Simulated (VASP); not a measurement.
**ZnO: single point with PBEsol**

ZnO:

```
CELL_PARAMETERS angstrom
3.19773 0.00000 0.00000
-1.59886 2.79729 0.00000
0.00000 0.00000 5.21437
ATOMIC_POSITIONS crystal
Zn 0.33333 0.66667 0.00159
Zn 0.66667 0.33333 0.50159
O 0.33333 0.66667 0.38051
O 0.66667 0.33333 0.88051
```

```json
{
 "Program": "VASP 6.6.1",
 "Task": "single point",
 "Functional": "PBEsol",
 "Potentials or basis": "VASP PAW PBE potentials, release 64 (Zn, O)",
 "Cutoff": "520 eV",
 "k mesh": "12 × 12 × 6",
 "Occupations": "gaussian, width 0.05 eV",
 "Spin": "no spin polarisation"
}
```

| Quantity | Value |
| --- | --- |
| Pressure | 2.3 GPa |
| Largest force | 0.102 eV/Å |
| Band gap on the k mesh | 0.68 eV, direct |

Forces on the atoms (eV/Å):
```
Zn   0.000  0.079  0.052
Zn   0.000 -0.079  0.052
O    0.000  0.089 -0.052
O    0.000 -0.089 -0.052
```

Stress tensor (GPa, compression positive):
```
3.61 0.00 0.00
0.00 1.73 0.00
0.00 0.00 1.43
```

Levels at points of the mesh, in eV from the valence-band top:
```csv
k point,band 15,band 16,band 17,band 18,band 19,band 20,band 21,band 22
"(0.00, 0.00, 0.00)",-0.81,-0.13,-0.03,0.00,0.68,5.19,8.07,12.83
"(0.50, 0.00, 0.00)",-2.92,-2.38,-1.37,-0.91,5.75,6.71,7.40,8.58
"(0.00, 0.50, 0.00)",-2.97,-2.30,-1.37,-0.86,5.77,6.74,7.36,8.60
"(0.00, 0.00, 0.50)",-0.43,-0.43,-0.40,-0.40,3.38,3.38,9.94,9.94
"(0.50, 0.00, 0.50)",-1.60,-1.60,-1.47,-1.47,5.56,5.56,8.47,8.47
"(0.00, 0.50, 0.50)",-1.54,-1.54,-1.48,-1.48,5.57,5.57,8.40,8.40
```

It took 2.2 min on 1 thread of AMD EPYC 7R43 64-Core Processor (Zen 3) (shared host), peak memory 0.25 GiB.

Caveat: the PAW data sets were made with another functional, which shifts forces and pressure a little. A hybrid or GW would open this gap; PBEsol tends to underestimate it.
